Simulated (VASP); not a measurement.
Wanted: the native input for a VASP 6.6.1 run.

* Task: single point
* Functional: RPBE
* Potentials or basis: VASP PAW PBE potentials, release 64 (Ga_d)
* Cutoff: 520 eV
* k mesh: 15 × 15 × 9
* Occupations: fermi-dirac, width 0.1 eV
* Spin: no spin polarisation
* Dipole correction: no
* Further INCAR settings: ALGO = Normal; EDIFF = 1e-07; NBANDS = 20

The structure of Ga lies in POSCAR:

```
Ga
1.0
   -2.4919109399      2.3021959184      1.3770522739
    2.3021959184     -2.4919109399      1.3770522739
    2.9393850646      2.9393850646     -1.7245156833
Ga
2
Direct
    0.9891191819      0.0108808181      1.0000000000
    0.7608808181      0.2391191819      0.5000000000
```

The input as run:

INCAR

```
PREC = Accurate
ENCUT = 520
EDIFF = 1E-7
ISMEAR = -1
SIGMA = 0.1
LREAL = False
LASPH = True
NELM = 60
ALGO = Normal
ISIF = 2
LWAVE = False
LCHARG = False
GGA = RP
NBANDS = 20
```

KPOINTS

```
Automatic mesh
0
Gamma
  15 15 9
```

Potentials or basis: VASP PAW PBE potentials, release 64 (Ga_d).

Run with:

```bash
$ cat potpaw_PBE.64/Ga_d/POTCAR > POTCAR
$ mpirun -np 1 vasp_std > vasp.out
```

It gave:

| Item | Value |
| --- | --- |
| Pressure | 4.6 GPa |
| Largest force | 0.006 eV/Å |
| Band gap on the k mesh | zero (bands 13 and 14 overlap by 8.19 eV) |

Caveat: the cell stands under pressure; the PAW data sets were made with another functional, which shifts forces and pressure a little.

It took 2.8 min on 1 thread of Intel(R) Xeon(R) 6975P-C (Granite Rapids) (shared host), peak memory 0.43 GiB.
